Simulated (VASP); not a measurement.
# Tl in VASP: single point with PBE

Aim: the single point of Tl with PBE.

Program: VASP 6.6.1. These are calculated values, not measurements. Logs are shortened: lines on timing, memory, paths and dates and some standing lists are left out, and cuts for length are marked.

## 1. The cell of the first run

The cell holds a sublattice, 1 atom: a = 4.087 Å, b = 4.087 Å, c = 4.087 Å, α = 90.00°, β = 90.00°, γ = 90.00°.

## 2. Single point, PBE

Input file INCAR:

```
PREC = Accurate
ENCUT = 400
EDIFF = 1E-6
ISMEAR = 0
SIGMA = 0.1
LREAL = F
LASPH = T
NELM = 120
ALGO = Normal
ISIF = 2
LWAVE = F
LCHARG = F
GGA = PE
NBANDS = 12
GGA_COMPAT = F
```

Input file KPOINTS:

```
regular mesh
0
Gamma
  6 6 6
```

Input file POSCAR:

```
Tl
1.0
    4.0873575233      0.0000000000      0.0000000000
    0.0000000000      4.0873575233      0.0000000000
    0.0000000000      0.0000000000      4.0873575233
Tl
1
Direct
    0.5000000000      0.5000000000      0.5000000000
```

Potentials or basis: VASP PAW PBE potentials, release 64 (Tl_d).

On the command line:

```bash
$ cat potpaw_PBE.64/Tl_d/POTCAR > POTCAR
$ mpirun -np 1 vasp_std > vasp.out
```

OUTCAR:

```text
PREC = Accurate
   ENCUT = 400
   EDIFF = 1E-6
   ISMEAR = 0
   LREAL = F
   LASPH = T
   NELM = 120
   ISIF = 2
   GGA = PE

 ion  position               nearest neighbor table
   1  0.500  0.500  0.500-

  LATTYP: Found a simple cubic cell.
 ALAT       =     4.0873575233

  Lattice vectors:

 A1 = (   4.0873575233,   0.0000000000,   0.0000000000)
 A2 = (   0.0000000000,   4.0873575233,   0.0000000000)
 A3 = (   0.0000000000,   0.0000000000,   4.0873575233)

Analysis of symmetry for initial positions (statically):
=====================================================================
 Subroutine PRICEL returns:
 Original cell was already a primitive cell.

 Routine SETGRP: Setting up the symmetry group for a
 simple cubic supercell.

 Subroutine GETGRP returns: Found 48 space group operations
 (whereof 48 operations were pure point group operations)
 out of a pool of 48 trial point group operations.

The static configuration has the point symmetry O_h .

Analysis of symmetry for dynamics (positions and initial velocities):
=====================================================================
 Subroutine PRICEL returns:
 Original cell was already a primitive cell.

 Routine SETGRP: Setting up the symmetry group for a
 simple cubic supercell.

 Subroutine GETGRP returns: Found 48 space group operations
 (whereof 48 operations were pure point group operations)
 out of a pool of 48 trial point group operations.

The dynamic configuration has the point symmetry O_h .

 Subroutine INISYM returns: Found 48 space group operations
 (whereof 48 operations are pure point group operations),
 and found     1 'primitive' translations

----------------------------------------------------------------------------------------

                                     Primitive cell

  volume of cell :      68.2854

  direct lattice vectors                    reciprocal lattice vectors
     4.087357523  0.000000000  0.000000000     0.244656846  0.000000000  0.000000000
     0.000000000  4.087357523  0.000000000     0.000000000  0.244656846  0.000000000
     0.000000000  0.000000000  4.087357523     0.000000000  0.000000000  0.244656846

  length of vectors
     4.087357523  4.087357523  4.087357523     0.244656846  0.244656846  0.244656846

  position of ions in fractional coordinates (direct lattice)
     0.500000000  0.500000000  0.500000000

  ion indices of the primitive-cell ions
   primitive index   ion index
                 1           1

----------------------------------------------------------------------------------------

 KPOINTS: regular mesh

Automatic generation of k-mesh.
 Grid dimensions read from file:
 generate k-points for:    6    6    6

 Generating k-lattice:

  Cartesian coordinates                     Fractional coordinates (reciprocal lattice)
     0.040776141  0.000000000  0.000000000     0.166666667  0.000000000  0.000000000
     0.000000000  0.040776141  0.000000000     0.000000000  0.166666667  0.000000000
     0.000000000  0.000000000  0.040776141     0.000000000  0.000000000  0.166666667

  Length of vectors
     0.040776141  0.040776141  0.040776141

  Shift w.r.t. Gamma in fractional coordinates (k-lattice)
     0.000000000  0.000000000  0.000000000

 Subroutine IBZKPT returns following result:
 ===========================================

 Found     20 irreducible k-points:

 Following reciprocal coordinates:
            Coordinates               Weight
  0.000000  0.000000  0.000000      1.000000
  0.166667  0.000000  0.000000      6.000000
  0.333333  0.000000  0.000000      6.000000
  0.500000  0.000000  0.000000      3.000000
  0.166667  0.166667  0.000000     12.000000
  0.333333  0.166667  0.000000     24.000000
[... 12 lines left out ...]
  0.500000  0.500000  0.333333      6.000000
  0.500000  0.500000  0.500000      1.000000
   k-points           NKPTS =     20   k-points in BZ     NKDIM =     20   number of bands    NBANDS=     12
   number of dos      NEDOS =    301   number of ions     NIONS =      1
   total plane-waves  NPLWV =  21952
   dimension x,y,z NGX =    28 NGY =   28 NGZ =   28
   dimension x,y,z NGXF=    56 NGYF=   56 NGZF=   56
   ions per type =               1
   NGX,Y,Z   is equivalent  to a cutoff of  11.39, 11.39, 11.39 a.u.
   NGXF,Y,Z  is equivalent  to a cutoff of  22.78, 22.78, 22.78 a.u.
 SYSTEM =  unknown system
   PREC   = accura    normal or accurate (medium, high low for compatibility)
   ISTART =      0    job   : 0-new  1-cont  2-samecut
   ICHARG =      2    charge: 1-file 2-atom 10-const
   ISPIN  =      1    spin polarized calculation?
   LNONCOLLINEAR =      F non collinear calculations
   LSORBIT =      F    spin-orbit coupling
   LASPH  =      T    aspherical Exc in radial PAW
   ENCUT  =  400.0 eV  29.40 Ry    5.42 a.u.   6.67  6.67  6.67*2*pi/ulx,y,z
   NELM   =    120;   NELMIN=  2; NELMDL= -5     # of ELM steps
   EDIFF  = 0.1E-05   stopping-criterion for ELM
   LREAL  =      F    real-space projection
   EDIFFG = 0.1E-04   stopping-criterion for IOM
   NSW    =      0    number of steps for IOM
   IBRION =     -1    ionic relax: 0-MD 1-quasi-New 2-CG
   NFREE  =      0    steps in history (QN), initial steepest desc. (CG)
   ISIF   =      2    stress and relaxation
   ISYM   =      2    0-nonsym 1-usesym 2-fastsym
   POTIM  = 0.5000    time-step for ionic-motion
   TEBEG  =    0.0;   TEEND  =   0.0 temperature during run
   PSTRESS=    0.0 pullay stress
   NELECT =      13.0000    total number of electrons
   NUPDOWN=      -1.0000    fix difference up-down
   EMIN   =  10.00;   EMAX   =-10.00  energy-range for DOS
   EFERMI =   0.00;   METHOD = LEGACY
   ISMEAR =     0;   SIGMA  =   0.10  broadening in eV -4-tet -1-fermi 0-gaus
   EFERMI_NEDOS =   21; number of points for ismear=-14 and -15
   IALGO  =     38    algorithm
   IMIX   =      4    mixing-type and parameters
     AMIX     =   0.40;   BMIX     =  1.00
     AMIX_MAG =   1.60;   BMIX_MAG =  1.00
  volume/ion in A,a.u.               =      68.29       460.81
  Fermi-wavevector in a.u.,A,eV,Ry     =   0.941774  1.779695 12.067525  0.886938
  Thomas-Fermi vector in A             =   2.069318
   LORBIT       =      0    0 simple, 1 ext, 2 COOP (PROOUT), +10 PAW based schemes
   GGA     = PE    functional components
   LHFCALC =     F    Hartree Fock is set to
   AEXX    =    0.0000 exact exchange contribution
   IVDW    =     0    specifies the selected vdW correction
   LEPSILON=     F    determine dielectric tensor
   LRPA    =     F    only Hartree local field effects (RPA)
 non-spin polarized calculation
 Gauss-broadening in eV      SIGMA  =   0.10
  energy-cutoff  :      400.00
  volume of cell :       68.29
 maximum number of plane-waves:      1261
 NGX is ok and might be reduce to    28
   NGX = 13   NGY = 13   NGZ = 13

 number of electron      12.9999994 magnetization

 Free energy of the ion-electron system (eV)
  ---------------------------------------------------
  ext. energy  EPLUGINS =         0.00000000
  ---------------------------------------------------
  free energy    TOTEN  =        -1.52434001 eV

  energy without entropy =       -1.51654828  energy(sigma->0) =       -1.52044414

 E-fermi :   1.0311     XC(G=0):  -6.4914

 val. band max:        0.9669388922   @ k =   0.5000   0.5000   0.0000
 cond. band min:       1.0468799181   @ k =   0.3333   0.1667   0.1667
 fundamental gap:      0.0799410259
 Fermi energy:         1.0311138290

 k-point     1 :       0.0000    0.0000    0.0000
  band No.  band energies     occupation
      1     -10.9723      2.00000
      2     -10.9723      2.00000
      3     -10.8413      2.00000
      4     -10.8413      2.00000
      5     -10.8413      2.00000
      6      -6.1312      2.00000
      7       4.5108      0.00000
      8       4.5108      0.00000
      9       4.5108      0.00000
     10       5.4407      0.00000
     11       7.9969      0.00000
     12       7.9969      0.00000

 k-point     2 :       0.1667    0.0000    0.0000
  band No.  band energies     occupation
      1     -10.9708      2.00000
      2     -10.9453      2.00000
      3     -10.8499      2.00000
      4     -10.8499      2.00000
      5     -10.8407      2.00000
      6      -5.9617      2.00000
      7       2.5809      0.00000
      8       4.7055      0.00000
      9       4.7055      0.00000
     10       6.3254      0.00000
     11       8.2026      0.00000
     12       9.7318      0.00000

 k-point     3 :       0.3333    0.0000    0.0000
  band No.  band energies     occupation
      1     -10.9680      2.00000
      2     -10.8919      2.00000
      3     -10.8666      2.00000
      4     -10.8666      2.00000
      5     -10.8393      2.00000
      6      -5.5464      2.00000
      7       0.6291      2.00000
      8       5.1654      0.00000
      9       5.1654      0.00000
     10       7.1220      0.00000
     11       8.8203      0.00000
     12      10.1631      0.00000
[... 226 lines left out ...]
 k-point    19 :       0.5000    0.5000    0.3333
  band No.  band energies     occupation
      1     -10.9149      2.00000
      2     -10.9030      2.00000
      3     -10.9030      2.00000
      4     -10.8245      2.00000
      5     -10.7948      2.00000
      6      -3.9740      2.00000
      7       1.6687      0.00000
      8       1.6687      0.00000
      9       2.7993      0.00000
     10       5.4426      0.00000
     11       7.1241      0.00000
     12       7.1241      0.00000

 k-point    20 :       0.5000    0.5000    0.5000
  band No.  band energies     occupation
      1     -10.9133      2.00000
      2     -10.9133      2.00000
      3     -10.9133      2.00000
      4     -10.7942      2.00000
      5     -10.7942      2.00000
      6      -3.7446      2.00000
      7       1.9942      0.00000
      8       1.9942      0.00000
      9       1.9942      0.00000
     10       6.3349      0.00000
     11       6.3349      0.00000
     12       6.3349      0.00000

------------------------ aborting loop because EDIFF is reached ----------------------------------------

  FORCE on cell =-STRESS in cart. coord.  units (eV):
  Direction    XX          YY          ZZ          XY          YZ          ZX
  --------------------------------------------------------------------------------------
  -------------------------------------------------------------------------------------
  Total       -1.1230513     -1.1230513     -1.1230513      0.0000000      0.0000000     -0.0000000
  in kB      -26.3501015    -26.3501015    -26.3501015      0.0000000      0.0000000     -0.0000000
  external PRESSURE =     -26.3501015 kB  Pullay stress =       0.0000000 kB

 VOLUME and BASIS-vectors are now :
 -----------------------------------------------------------------------------
  energy-cutoff  :      400.00
  volume of cell :       68.29
      direct lattice vectors                 reciprocal lattice vectors
     4.087357523  0.000000000  0.000000000     0.244656846  0.000000000  0.000000000
     0.000000000  4.087357523  0.000000000     0.000000000  0.244656846  0.000000000
     0.000000000  0.000000000  4.087357523     0.000000000  0.000000000  0.244656846

 POSITION                                       TOTAL-FORCE (eV/Angst)
 -----------------------------------------------------------------------------------
      2.04368      2.04368      2.04368         0.000000      0.000000      0.000000
 -----------------------------------------------------------------------------------
    total drift:                                0.000000      0.000000      0.000000

  FREE ENERGIE OF THE ION-ELECTRON SYSTEM (eV)
  ---------------------------------------------------
  free  energy   TOTEN  =        -1.5243400055 eV

  energy  without entropy=       -1.5165482764  energy(sigma->0) =       -1.52044414
```

It took 5.3 s on 1 thread of AMD EPYC 9R45 (Zen 5), shared host; peak memory 0.12 GiB.

Results:

- Free energy: -1.5243 eV
- Pressure: -2.6 GPa

Caveat: spin-orbit coupling is left out, which moves the levels of the heavy elements.
